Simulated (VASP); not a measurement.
# SnGe15 (F-43m) in VASP: settings compared

The runs below take SnGe15 through band structure, with PBEsol, r2SCAN, TB-mBJ.

Program: VASP 6.6.1. These are calculated values, not measurements. Logs are shortened: lines on timing, memory, paths and dates and some standing lists are left out, and cuts for length are marked.

**1. The cell of the first run**

Symmetry: F-43m, No. 216, cubic system. Conventional cell: a = 11.467 Å, b = 11.467 Å, c = 11.467 Å, α = 90.00°, β = 90.00°, γ = 90.00°. Sn (site symmetry -43m) has 4 Ge at 2.57 Å within 3.4 Å. Ge (site symmetry 2mm) has 4 Ge at 2.45 to 2.49 Å within 3.2 Å. Within 3.3 Å of Ge (site symmetry -43m) lie 4 Ge at 2.48 Å. Ge (site symmetry 3m) has 3 Ge at 2.45 Å and 1 Sn at 2.57 Å within 3.2 Å. Ge (site symmetry 3m) has 4 Ge at 2.48 to 2.49 Å within 3.3 Å.

**2. Band structure, PBEsol**

INCAR

```
PREC = Accurate
ENCUT = 520
EDIFF = 1E-6
ISMEAR = 0
SIGMA = 0.03
LREAL = False
LASPH = True
NELM = 80
ALGO = Normal
ISIF = 2
LWAVE = False
LCHARG = False
GGA = PS
NBANDS = 126
ICORELEVEL = 1
KPAR = 4
```

KPOINTS

```
Automatic mesh
0
Gamma
  6 6 6
```

POSCAR

```
SnGe15                                  
1.0
   -0.0000000000      5.7334504475     -5.7334504475
    5.7334504475      5.7334504475     -0.0000000000
    5.7334504475      0.0000000000     -5.7334504475
  Sn              Ge            
     1    15
Direct
     0.5000000000000000    0.0000000000000000    0.5000000000000000
     0.4997644830673516    0.5002355169326484    0.4997644830673516
     0.0002355169326484    0.9997644830673516    0.4997644830673516
     0.0002355169326484    0.5002355169326484    0.4997644830673516
     0.4997644830673516    0.9997644830673516    0.0002355169326484
     0.4997644830673516    0.5002355169326484    0.0002355169326484
     0.0002355169326484    0.9997644830673516    0.0002355169326484
     1.0000000000000000    0.5000000000000000    0.0000000000000000
     0.3705408538132599    0.3883774385602204    0.3705408538132599
     0.3705408538132599    0.8705408538132599    0.3705408538132599
     0.8751720707770639    0.3751720707770639    0.3744837876688153
     0.8883774385602204    0.8705408538132599    0.3705408538132599
     0.3744837876688153    0.3751720707770639    0.8751720707770639
     0.3705408538132599    0.8705408538132599    0.8883774385602204
     0.8751720707770639    0.3751720707770639    0.8751720707770639
     0.8751720707770639    0.8744837876688153    0.8751720707770639
```

KPOINTS_OPT

```
explicit points
6
Reciprocal
 0.0000000000  0.0000000000  0.0000000000 1
 0.3750000000  0.3750000000  0.7500000000 1
 0.5000000000  0.5000000000  0.5000000000 1
 0.6250000000  0.2500000000  0.6250000000 1
 0.5000000000  0.2500000000  0.7500000000 1
 0.5000000000  0.0000000000  0.5000000000 1
```

Potentials or basis: VASP PAW PBE potentials, release 64 (Sn_d, Ge_d).

Command:

```bash
$ cat potpaw_PBE.64/Sn_d/POTCAR potpaw_PBE.64/Ge_d/POTCAR > POTCAR
$ mpirun -np 4 vasp_std > vasp.out
```

OUTCAR:

```text
PREC = Accurate
   ENCUT = 520
   EDIFF = 1E-6
   ISMEAR = 0
   LREAL = False
   LASPH = True
   NELM = 80
   ISIF = 2
   GGA = PS

 ion  position               nearest neighbor table
   1  0.500  0.000  0.500-   9 2.57  10 2.57  12 2.57  14 2.57
   2  0.500  0.500  0.500-   9 2.45  10 2.45  11 2.49  13 2.49
   3  0.000  1.000  0.500-  12 2.45  10 2.45  11 2.49  16 2.49
   4  0.000  0.500  0.500-   9 2.45  12 2.45  11 2.49  15 2.49
   5  0.500  1.000  0.000-  14 2.45  10 2.45  13 2.49  16 2.49
   6  0.500  0.500  0.000-   9 2.45  14 2.45  13 2.49  15 2.49
[... 8 lines left out ...]
  15  0.875  0.375  0.875-   8 2.48   6 2.49   4 2.49   7 2.49
  16  0.875  0.874  0.875-   8 2.48   5 2.49   3 2.49   7 2.49

  LATTYP: Found a face centered cubic cell.
 ALAT       =    11.4669008950

  Lattice vectors:

 A1 = (   0.0000000000,   5.7334504475,  -5.7334504475)
 A2 = (   5.7334504475,   5.7334504475,   0.0000000000)
 A3 = (   5.7334504475,   0.0000000000,  -5.7334504475)

Analysis of symmetry for initial positions (statically):
=====================================================================
 Subroutine PRICEL returns:
 Original cell was already a primitive cell.

 Routine SETGRP: Setting up the symmetry group for a
 face centered cubic supercell.

 Subroutine GETGRP returns: Found 24 space group operations
 (whereof  4 operations were pure point group operations)
 out of a pool of 48 trial point group operations.

The static configuration has the point symmetry C_2v.
 The point group associated with its full space group is T_d .

Analysis of symmetry for dynamics (positions and initial velocities):
=====================================================================
 Subroutine PRICEL returns:
 Original cell was already a primitive cell.

 Routine SETGRP: Setting up the symmetry group for a
 face centered cubic supercell.

 Subroutine GETGRP returns: Found 24 space group operations
 (whereof  4 operations were pure point group operations)
 out of a pool of 48 trial point group operations.

The dynamic configuration has the point symmetry C_2v.
 The point group associated with its full space group is T_d .

 Subroutine INISYM returns: Found 24 space group operations
 (whereof  4 operations are pure point group operations),
 and found     1 'primitive' translations

[... 127 lines left out ...]
   EFERMI =   0.00;   METHOD = LEGACY
   ISMEAR =     0;   SIGMA  =   0.03  broadening in eV -4-tet -1-fermi 0-gaus
   EFERMI_NEDOS =   21; number of points for ismear=-14 and -15
   IALGO  =     38    algorithm
   IMIX   =      4    mixing-type and parameters
     AMIX     =   0.40;   BMIX     =  1.00
     AMIX_MAG =   1.60;   BMIX_MAG =  1.00
  volume/ion in A,a.u.               =      23.56       158.98
  Fermi-wavevector in a.u.,A,eV,Ry     =   1.376358  2.600940 25.774354  1.894362
  Thomas-Fermi vector in A             =   2.501610
   LORBIT       =      0    0 simple, 1 ext, 2 COOP (PROOUT), +10 PAW based schemes
   GGA     = PS    functional components
   LHFCALC =     F    Hartree Fock is set to
   AEXX    =    0.0000 exact exchange contribution
   IVDW    =     0    specifies the selected vdW correction
   LEPSILON=     F    determine dielectric tensor
   LRPA    =     F    only Hartree local field effects (RPA)
 non-spin polarized calculation
 Gauss-broadening in eV      SIGMA  =   0.03
  energy-cutoff  :      520.00
  volume of cell :      376.95
 maximum number of plane-waves:     10193
   NGX = 31   NGY = 31   NGZ = 31

 number of electron     223.9999927 magnetization

 Free energy of the ion-electron system (eV)
  ---------------------------------------------------
  ext. energy  EPLUGINS =         0.00000000
  ---------------------------------------------------
  free energy    TOTEN  =       -77.97753794 eV

  energy without entropy =      -77.97731815  energy(sigma->0) =      -77.97742805

 the core state eigenenergies are
   1-  1s -28997.8153  2s  -4369.3588  2p  -3920.9749  3s   -835.5744  3p   -689.1218
       3d   -463.8400  4s   -124.4535  4p    -80.2265
   2-  1s -10950.3469  2s  -1362.1544  2p  -1189.0189  3s   -158.9993  3p   -106.1262

   3-  1s -10950.3469  2s  -1362.1544  2p  -1189.0189  3s   -158.9993  3p   -106.1262

   4-  1s -10950.3469  2s  -1362.1544  2p  -1189.0189  3s   -158.9993  3p   -106.1262
[... 21 lines left out ...]
  15-  1s -10950.3964  2s  -1362.1983  2p  -1189.0636  3s   -159.0386  3p   -106.1653

  16-  1s -10950.3964  2s  -1362.1983  2p  -1189.0636  3s   -159.0386  3p   -106.1653

 E-fermi :   4.7870     XC(G=0):  -9.9995

 val. band max:        4.7777082068   @ k =   0.0000   0.0000   0.0000
 cond. band min:       4.8808613178   @ k =   0.0000   0.0000   0.0000
 fundamental gap:      0.1031531110
 Fermi energy:         4.7870130248

 k-point     1 :       0.0000    0.0000    0.0000
  band No.  band energies     occupation
      1     -19.9945      2.00000
      2     -19.9945      2.00000
      3     -19.9945      2.00000
      4     -19.9861      2.00000
      5     -19.9861      2.00000
      6     -19.9861      2.00000
[... 2021 lines left out ...]
    123       8.0482      0.00000
    124       8.0552      0.00000
 [bands above 124 left out]

------------------------ aborting loop because EDIFF is reached ----------------------------------------

  FORCE on cell =-STRESS in cart. coord.  units (eV):
  Direction    XX          YY          ZZ          XY          YZ          ZX
  --------------------------------------------------------------------------------------
  -------------------------------------------------------------------------------------
  Total       -0.1125807     -0.1125807     -0.1125807     -0.0000000     -0.0000000      0.0000000
  in kB       -0.4785157     -0.4785157     -0.4785157     -0.0000000     -0.0000000      0.0000000
  external PRESSURE =      -0.4785157 kB  Pullay stress =       0.0000000 kB

 VOLUME and BASIS-vectors are now :
 -----------------------------------------------------------------------------
  energy-cutoff  :      520.00
  volume of cell :      376.95
      direct lattice vectors                 reciprocal lattice vectors
     0.000000000  5.733450448 -5.733450448    -0.087207521  0.087207521 -0.087207521
     5.733450448  5.733450448  0.000000000     0.087207521  0.087207521  0.087207521
     5.733450448  0.000000000 -5.733450448     0.087207521 -0.087207521 -0.087207521

 POSITION                                       TOTAL-FORCE (eV/Angst)
 -----------------------------------------------------------------------------------
      2.86673      2.86673     -5.73345        -0.000000      0.000000      0.000000
      5.73345      5.73345     -5.73075        -0.000000      0.000000      0.002743
      8.59748      5.73345     -2.86673        -0.002743      0.000000      0.000000
      5.73345      2.86943     -2.86673        -0.000000      0.002743      0.000000
      5.73345      8.59748     -2.86673        -0.000000     -0.002743      0.000000
      2.86943      5.73345     -2.86673         0.002743      0.000000      0.000000
[... 8 lines left out ...]
      7.16879      7.16879    -10.03551        -0.000687     -0.000687      0.000687
     10.03157     10.03157    -10.03551         0.000687      0.000687      0.000687
 -----------------------------------------------------------------------------------
    total drift:                                0.000001     -0.000000     -0.000001

  FREE ENERGIE OF THE ION-ELECTRON SYSTEM (eV)
  ---------------------------------------------------
  free  energy   TOTEN  =       -77.9775379413 eV

  energy  without entropy=      -77.9773181491  energy(sigma->0) =      -77.97742805
```

OSZICAR:

```text
N       E                     dE             d eps       ncg     rms          rms(c)
DAV:   1     0.360062503030E+04    0.36006E+04   -0.94838E+04  4570   0.479E+03
DAV:   2     0.783836376149E+03   -0.28168E+04   -0.27403E+04  4032   0.127E+03
[... 16 lines left out ...]
       N       E                     dE             ncg
DAV:   1     0.109896968395E+05   -0.17454E+05     1700
DAV:   2    -0.587480899313E+04   -0.16865E+05     1512
DAV:   3    -0.102656940329E+05   -0.43909E+04     1536
DAV:   4    -0.109394190990E+05   -0.67373E+03     1734
DAV:   5    -0.109803165381E+05   -0.40897E+02     1664
DAV:   6    -0.109817424470E+05   -0.14259E+01     2120
DAV:   7    -0.109817873007E+05   -0.44854E-01     2176
DAV:   8    -0.109817890527E+05   -0.17520E-02     2232
DAV:   9    -0.109817890841E+05   -0.31439E-04     1576
DAV:  10    -0.109817890853E+05   -0.11734E-05     1056
DAV:  11    -0.109817890855E+05   -0.17154E-06      992
```

Run time: 8.5 min. Hardware: 4 MPI ranks of AMD EPYC 7R13 (Zen 3), shared host; peak memory 1.1 GiB.

What came out:

```
Free energy             : -77.9775 eV
Pressure                : 0.0 GPa
Band gap along the path : zero within the smearing
```

Forces in eV/Å, atoms in the order of the input:
```
Sn   0.000  0.000  0.000
Ge   0.000  0.000  0.003
Ge  -0.003  0.000  0.000
Ge   0.000  0.003  0.000
Ge   0.000 -0.003  0.000
Ge   0.003  0.000  0.000
Ge   0.000  0.000 -0.003
Ge   0.000  0.000  0.000
Ge   0.000  0.000  0.000
Ge   0.000  0.000  0.000
Ge   0.001 -0.001 -0.001
Ge   0.000  0.000  0.000
Ge  -0.001  0.001 -0.001
Ge   0.000  0.000  0.000
Ge  -0.001 -0.001  0.001
Ge   0.001  0.001  0.001
```

Core levels (eV, on the scale of the bands):
```tsv
atom	levels
1 Sn	1s -28997.8, 2s -4369.4, 2p -3921.0, 3s -835.6, 3p -689.1, 3d -463.8, 4s -124.5, 4p -80.2
2 Ge	1s -10950.3, 2s -1362.2, 2p -1189.0, 3s -159.0, 3p -106.1
3 Ge	1s -10950.3, 2s -1362.2, 2p -1189.0, 3s -159.0, 3p -106.1
4 Ge	1s -10950.3, 2s -1362.2, 2p -1189.0, 3s -159.0, 3p -106.1
5 Ge	1s -10950.3, 2s -1362.2, 2p -1189.0, 3s -159.0, 3p -106.1
6 Ge	1s -10950.3, 2s -1362.2, 2p -1189.0, 3s -159.0, 3p -106.1
```

Caveat: the PAW data sets were made with another functional, which shifts forces and pressure a little; spin-orbit coupling is left out, which moves the levels of the heavy elements.

(Continued in part 2 of 2.)
